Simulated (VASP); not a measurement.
# Li2Se (Fm-3m) in VASP: notebook

Runs on Li2Se. Level: PBEsol. Tasks: single point.

All numbers are computed with VASP 6.6.1; they aren't measurements. Logs are shortened: lines on timing, memory, paths and dates and some standing lists are left out, and cuts for length are marked.

## (1) The cell of the first run

The structure is cubic, space group Fm-3m (No. 225). Conventional cell: a = 5.232 Å, b = 5.232 Å, c = 5.232 Å, α = 90.00°, β = 90.00°, γ = 90.00°. Within 3.0 Å of Li (site symmetry -43m) lie 4 Se at 2.27 Å and 6 Li at 2.62 Å. Se (site symmetry m-3m) has 8 Li at 2.27 Å within 3.0 Å.

## (2) Single point, PBEsol (O replaced by Se, lengths x 1.101, strained)

Contents of INCAR:

```
ALGO = Normal ; EDIFF = 1E-6
ENCUT = 750 ; GGA = PS
GGA_COMPAT = F ; ISIF = 2
ISMEAR = 0 ; LASPH = T
LCHARG = F ; LREAL = F
LWAVE = F ; NBANDS = 13
NELM = 120 ; PREC = Accurate
SIGMA = 0.1
```

Contents of KPOINTS:

```
k-points
0
Gamma
  6 6 6
```

Contents of POSCAR:

```
Li2Se
1.0
    0.0000000000      2.6160820798      2.6160820798
    2.6160820798      0.0000000000      2.6160820798
    2.6160820798      2.6160820798      0.0000000000
Li Se
2 1
Direct
    0.2500000000      0.2500000000      0.2500000000
    0.7500000000      0.7500000000      0.7500000000
    0.0000000000      0.0000000000      0.0000000000
```

Potentials or basis: VASP PAW PBE potentials, release 64 (Li_sv, Se).

Launch:

```
$ cat potpaw_PBE.64/Li_sv/POTCAR potpaw_PBE.64/Se/POTCAR > POTCAR
$ mpirun -np 1 vasp_std > vasp.out
```

OUTCAR:

```text
EDIFF = 1E-6
   ENCUT = 750
   GGA = PS
   ISIF = 2
   ISMEAR = 0
   LASPH = T
   LREAL = F
   NELM = 120
   PREC = Accurate

 ion  position               nearest neighbor table
   1  0.250  0.250  0.250-   3 2.27   3 2.27   3 2.27   3 2.27
   2  0.750  0.750  0.750-   3 2.27   3 2.27   3 2.27   3 2.27
   3  0.000  0.000  0.000-   2 2.27   2 2.27   2 2.27   1 2.27   2 2.27   1 2.27   1 2.27   1 2.27

  LATTYP: Found a face centered cubic cell.
 ALAT       =     5.2321641596

  Lattice vectors:

 A1 = (   0.0000000000,   2.6160820798,   2.6160820798)
 A2 = (   2.6160820798,   0.0000000000,   2.6160820798)
 A3 = (   2.6160820798,   2.6160820798,   0.0000000000)

Analysis of symmetry for initial positions (statically):
=====================================================================
 Subroutine PRICEL returns:
 Original cell was already a primitive cell.

 Routine SETGRP: Setting up the symmetry group for a
 face centered cubic supercell.

 Subroutine GETGRP returns: Found 48 space group operations
 (whereof 48 operations were pure point group operations)
 out of a pool of 48 trial point group operations.

The static configuration has the point symmetry O_h .

Analysis of symmetry for dynamics (positions and initial velocities):
=====================================================================
 Subroutine PRICEL returns:
 Original cell was already a primitive cell.

 Routine SETGRP: Setting up the symmetry group for a
 face centered cubic supercell.

 Subroutine GETGRP returns: Found 48 space group operations
 (whereof 48 operations were pure point group operations)
 out of a pool of 48 trial point group operations.

The dynamic configuration has the point symmetry O_h .

 Subroutine INISYM returns: Found 48 space group operations
 (whereof 48 operations are pure point group operations),
 and found     1 'primitive' translations

----------------------------------------------------------------------------------------

                                     Primitive cell

  volume of cell :      35.8083

  direct lattice vectors                    reciprocal lattice vectors
     0.000000000  2.616082080  2.616082080    -0.191125502  0.191125502  0.191125502
     2.616082080  0.000000000  2.616082080     0.191125502 -0.191125502  0.191125502
     2.616082080  2.616082080  0.000000000     0.191125502  0.191125502 -0.191125502

  length of vectors
     3.699698758  3.699698758  3.699698758     0.331039080  0.331039080  0.331039080

  position of ions in fractional coordinates (direct lattice)
     0.250000000  0.250000000  0.250000000
     0.750000000  0.750000000  0.750000000
     0.000000000  0.000000000  0.000000000

  ion indices of the primitive-cell ions
   primitive index   ion index
                 1           1
                 2           2
                 3           3

----------------------------------------------------------------------------------------

 KPOINTS: k-points

Automatic generation of k-mesh.
 Grid dimensions read from file:
 generate k-points for:    6    6    6

 Generating k-lattice:

  Cartesian coordinates                     Fractional coordinates (reciprocal lattice)
    -0.031854250  0.031854250  0.031854250     0.166666667  0.000000000  0.000000000
     0.031854250 -0.031854250  0.031854250     0.000000000  0.166666667  0.000000000
     0.031854250  0.031854250 -0.031854250     0.000000000  0.000000000  0.166666667

  Length of vectors
     0.055173180  0.055173180  0.055173180

  Shift w.r.t. Gamma in fractional coordinates (k-lattice)
     0.000000000  0.000000000  0.000000000

 Subroutine IBZKPT returns following result:
 ===========================================

 Found     16 irreducible k-points:

 Following reciprocal coordinates:
            Coordinates               Weight
  0.000000  0.000000  0.000000      1.000000
  0.166667  0.000000  0.000000      8.000000
  0.333333  0.000000  0.000000      8.000000
  0.500000  0.000000  0.000000      4.000000
  0.166667  0.166667  0.000000      6.000000
  0.333333  0.166667  0.000000     24.000000
[... 8 lines left out ...]
 -0.333333  0.333333  0.166667     24.000000
 -0.333333  0.500000  0.166667     12.000000
   k-points           NKPTS =     16   k-points in BZ     NKDIM =     16   number of bands    NBANDS=     13
   number of dos      NEDOS =    301   number of ions     NIONS =      3
   total plane-waves  NPLWV =  46656
   dimension x,y,z NGX =    36 NGY =   36 NGZ =   36
   dimension x,y,z NGXF=    72 NGYF=   72 NGZF=   72
   ions per type =               2   1
   NGX,Y,Z   is equivalent  to a cutoff of  16.18, 16.18, 16.18 a.u.
   NGXF,Y,Z  is equivalent  to a cutoff of  32.35, 32.35, 32.35 a.u.
 SYSTEM =  unknown system
   PREC   = accura    normal or accurate (medium, high low for compatibility)
   ISTART =      0    job   : 0-new  1-cont  2-samecut
   ICHARG =      2    charge: 1-file 2-atom 10-const
   ISPIN  =      1    spin polarized calculation?
   LNONCOLLINEAR =      F non collinear calculations
   LSORBIT =      F    spin-orbit coupling
   LASPH  =      T    aspherical Exc in radial PAW
   ENCUT  =  750.0 eV  55.12 Ry    7.42 a.u.   8.26  8.26  8.26*2*pi/ulx,y,z
   NELM   =    120;   NELMIN=  2; NELMDL= -5     # of ELM steps
   EDIFF  = 0.1E-05   stopping-criterion for ELM
   LREAL  =      F    real-space projection
   EDIFFG = 0.1E-04   stopping-criterion for IOM
   NSW    =      0    number of steps for IOM
   IBRION =     -1    ionic relax: 0-MD 1-quasi-New 2-CG
   NFREE  =      0    steps in history (QN), initial steepest desc. (CG)
   ISIF   =      2    stress and relaxation
   ISYM   =      2    0-nonsym 1-usesym 2-fastsym
   POTIM  = 0.5000    time-step for ionic-motion
   TEBEG  =    0.0;   TEEND  =   0.0 temperature during run
   PSTRESS=    0.0 pullay stress
   NELECT =      12.0000    total number of electrons
   NUPDOWN=      -1.0000    fix difference up-down
   EMIN   =  10.00;   EMAX   =-10.00  energy-range for DOS
   EFERMI =   0.00;   METHOD = LEGACY
   ISMEAR =     0;   SIGMA  =   0.10  broadening in eV -4-tet -1-fermi 0-gaus
   EFERMI_NEDOS =   21; number of points for ismear=-14 and -15
   IALGO  =     38    algorithm
   IMIX   =      4    mixing-type and parameters
     AMIX     =   0.40;   BMIX     =  1.00
     AMIX_MAG =   1.60;   BMIX_MAG =  1.00
  volume/ion in A,a.u.               =      11.94        80.55
  Fermi-wavevector in a.u.,A,eV,Ry     =   1.137122  2.148850 17.592977  1.293047
  Thomas-Fermi vector in A             =   2.273827
   LORBIT       =      0    0 simple, 1 ext, 2 COOP (PROOUT), +10 PAW based schemes
   GGA     = PS    functional components
   LHFCALC =     F    Hartree Fock is set to
   AEXX    =    0.0000 exact exchange contribution
   IVDW    =     0    specifies the selected vdW correction
   LEPSILON=     F    determine dielectric tensor
   LRPA    =     F    only Hartree local field effects (RPA)
 non-spin polarized calculation
 Gauss-broadening in eV      SIGMA  =   0.10
  energy-cutoff  :      750.00
  volume of cell :       35.81
 maximum number of plane-waves:      1687
 NGX is ok and might be reduce to    36
   NGX = 17   NGY = 17   NGZ = 17

 number of electron      11.9999998 magnetization

 Free energy of the ion-electron system (eV)
  ---------------------------------------------------
  ext. energy  EPLUGINS =         0.00000000
  ---------------------------------------------------
  free energy    TOTEN  =       -10.45151551 eV

  energy without entropy =      -10.45151551  energy(sigma->0) =      -10.45151551

 E-fermi :   4.4920     XC(G=0): -10.0146

 val. band max:        3.9397955099   @ k =   0.0000   0.0000   0.0000
 cond. band min:       6.1389238940   @ k =   0.5000   0.5000   0.0000
 fundamental gap:      2.1991283841
 Fermi energy:         4.4919511437

 k-point     1 :       0.0000    0.0000    0.0000
  band No.  band energies     occupation
      1     -39.8869      2.00000
      2     -39.7590      2.00000
      3      -8.9183      2.00000
      4       3.9398      2.00000
      5       3.9398      2.00000
      6       3.9398      2.00000
      7       9.2694      0.00000
      8       9.4324      0.00000
      9       9.4324      0.00000
     10       9.4324      0.00000
     11      15.7347      0.00000
     12      15.7347      0.00000
     13      16.2156      0.00000

 k-point     2 :       0.1667    0.0000    0.0000
  band No.  band energies     occupation
      1     -39.8772      2.00000
      2     -39.7664      2.00000
      3      -8.7587      2.00000
      4       2.2850      2.00000
      5       3.6327      2.00000
      6       3.6327      2.00000
      7       9.6525      0.00000
      8       9.9950      0.00000
      9       9.9950      0.00000
     10      11.1462      0.00000
     11      13.8306      0.00000
     12      13.8306      0.00000
     13      16.9050      0.00000

 k-point     3 :       0.3333    0.0000    0.0000
  band No.  band energies     occupation
      1     -39.8516      2.00000
      2     -39.7876      2.00000
      3      -8.3860      2.00000
      4       0.1315      2.00000
      5       3.1622      2.00000
      6       3.1622      2.00000
      7      10.0616      0.00000
      8      10.0616      0.00000
      9      10.4173      0.00000
     10      12.9995      0.00000
     11      14.7530      0.00000
     12      14.7530      0.00000
     13      19.0143      0.00000

 k-point     4 :       0.5000    0.0000    0.0000
  band No.  band energies     occupation
      1     -39.8185      2.00000
      2     -39.8183      2.00000
      3      -8.1617      2.00000
      4      -0.7511      2.00000
      5       2.9719      2.00000
      6       2.9719      2.00000
      7       9.7631      0.00000
      8       9.7631      0.00000
      9      10.9071      0.00000
     10      13.4476      0.00000
     11      17.8588      0.00000
     12      17.8588      0.00000
     13      18.4948      0.00000

 k-point     5 :       0.1667    0.1667    0.0000
  band No.  band energies     occupation
      1     -39.8748      2.00000
      2     -39.7681      2.00000
      3      -8.7076      2.00000
      4       2.7383      2.00000
      5       3.0191      2.00000
      6       3.0191      2.00000
      7       9.5653      0.00000
      8       9.8177      0.00000
      9      10.9599      0.00000
     10      10.9599      0.00000
     11      13.2810      0.00000
     12      16.3014      0.00000
     13      17.3406      0.00000
[... 129 lines left out ...]
 k-point    14 :       0.5000    0.3333    0.1667
  band No.  band energies     occupation
      1     -39.8393      2.00000
      2     -39.7967      2.00000
      3      -8.1383      2.00000
      4       0.3218      2.00000
      5       1.4878      2.00000
      6       2.2467      2.00000
      7       8.9705      0.00000
      8      11.3692      0.00000
      9      11.6628      0.00000
     10      14.3710      0.00000
     11      15.3431      0.00000
     12      17.6501      0.00000
     13      20.5011      0.00000

 k-point    15 :      -0.3333    0.3333    0.1667
  band No.  band energies     occupation
      1     -39.8172      2.00000
      2     -39.8172      2.00000
      3      -7.9859      2.00000
      4      -0.0451      2.00000
      5       1.3177      2.00000
      6       1.7509      2.00000
      7       9.4680      0.00000
      8      10.9714      0.00000
      9      13.6726      0.00000
     10      14.0404      0.00000
     11      15.0473      0.00000
     12      17.5602      0.00000
     13      19.1757      0.00000

 k-point    16 :      -0.3333    0.5000    0.1667
  band No.  band energies     occupation
      1     -39.8275      2.00000
      2     -39.8061      2.00000
      3      -7.9317      2.00000
      4       0.7035      2.00000
      5       0.8002      2.00000
      6       1.1133      2.00000
      7       8.1331      0.00000
      8      12.1900      0.00000
      9      13.0214      0.00000
     10      14.9620      0.00000
     11      17.7879      0.00000
     12      17.9635      0.00000
     13      19.3272      0.00000

------------------------ aborting loop because EDIFF is reached ----------------------------------------

  FORCE on cell =-STRESS in cart. coord.  units (eV):
  Direction    XX          YY          ZZ          XY          YZ          ZX
  --------------------------------------------------------------------------------------
  -------------------------------------------------------------------------------------
  Total        6.4226133      6.4226133      6.4226133      0.0000000      0.0000000      0.0000000
  in kB      287.3679063    287.3679063    287.3679063      0.0000000      0.0000000      0.0000000
  external PRESSURE =     287.3679063 kB  Pullay stress =       0.0000000 kB

 VOLUME and BASIS-vectors are now :
 -----------------------------------------------------------------------------
  energy-cutoff  :      750.00
  volume of cell :       35.81
      direct lattice vectors                 reciprocal lattice vectors
     0.000000000  2.616082080  2.616082080    -0.191125502  0.191125502  0.191125502
     2.616082080  0.000000000  2.616082080     0.191125502 -0.191125502  0.191125502
     2.616082080  2.616082080  0.000000000     0.191125502  0.191125502 -0.191125502

 POSITION                                       TOTAL-FORCE (eV/Angst)
 -----------------------------------------------------------------------------------
      1.30804      1.30804      1.30804        -0.000000      0.000000     -0.000000
      3.92412      3.92412      3.92412         0.000000     -0.000000     -0.000000
      0.00000      0.00000      0.00000         0.000000      0.000000      0.000000
 -----------------------------------------------------------------------------------
    total drift:                                0.000000      0.000000      0.000000

  FREE ENERGIE OF THE ION-ELECTRON SYSTEM (eV)
  ---------------------------------------------------
  free  energy   TOTEN  =       -10.4515155076 eV

  energy  without entropy=      -10.4515155076  energy(sigma->0) =      -10.45151551
```

It took 25 s on 1 thread of Intel Xeon 8259CL, shared host; peak memory 0.21 GiB.

Results:

```
Free energy            : -10.4515 eV
Pressure               : 28.7 GPa
Band gap on the k mesh : 2.20 eV, indirect (least direct gap 4.79 eV)
```

Levels at points of the mesh, in eV from the valence-band top:
```
           k point  band 2  band 3  band 4  band 5  band 6  band 7  band 8  band 9  band 10  band 11
(0.00, 0.00, 0.00)  -43.70  -12.86    0.00    0.00    0.00    5.33    5.49    5.49     5.49    11.79
(0.50, 0.00, 0.00)  -43.76  -12.10   -4.69   -0.97   -0.97    5.82    5.82    6.97     9.51    13.92
(0.50, 0.50, 0.00)  -43.74  -11.90   -3.42   -2.59   -2.59    2.20    7.21   13.27    13.27    13.80
```

Caveat: the cell differs from its parent crystal (O replaced by Se, lengths x 1.101, strained); the PAW data sets were made with another functional, which shifts forces and pressure a little.

## (3) Single point, PBEsol (O replaced by Se, lengths x 1.101, strained)

Contents of INCAR:

```
PREC = Accurate
ENCUT = 750
EDIFF = 1E-6
ISMEAR = 0
SIGMA = 0.02
LREAL = False
LASPH = True
NELM = 120
ALGO = Normal
ISIF = 2
LWAVE = False
LCHARG = True
GGA = PS
LELF = True
LVHAR = True
NBANDS = 13
GGA_COMPAT = False
```

Contents of KPOINTS:

```
Automatic mesh
0
Gamma
  10 10 10
```

POSCAR is that of step 2.

Potentials or basis: VASP PAW PBE potentials, release 64 (Li_sv, Se).

Launch:

```
$ cat potpaw_PBE.64/Li_sv/POTCAR potpaw_PBE.64/Se/POTCAR > POTCAR
$ mpirun -np 1 vasp_std > vasp.out
```

Wall time 64 s (1 thread of Intel Xeon 8259CL, shared host); peak memory 0.22 GiB.

It converged, with:

```
Free energy            : -10.4526 eV
Pressure               : 28.7 GPa
Band gap on the k mesh : 2.20 eV, indirect (least direct gap 4.79 eV)
```

Levels at points of the mesh, in eV from the valence-band top:
```
           k point  band 2  band 3  band 4  band 5  band 6  band 7  band 8  band 9  band 10  band 11
(0.00, 0.00, 0.00)  -43.70  -12.86    0.00    0.00    0.00    5.33    5.49    5.49     5.49    11.80
(0.50, 0.00, 0.00)  -43.76  -12.10   -4.69   -0.97   -0.97    5.82    5.82    6.97     9.51    13.92
(0.50, 0.50, 0.00)  -43.74  -11.90   -3.42   -2.59   -2.59    2.20    7.21   13.27    13.27    13.80
```

Caveat: the cell differs from its parent crystal (O replaced by Se, lengths x 1.101, strained); the PAW data sets were made with another functional, which shifts forces and pressure a little.
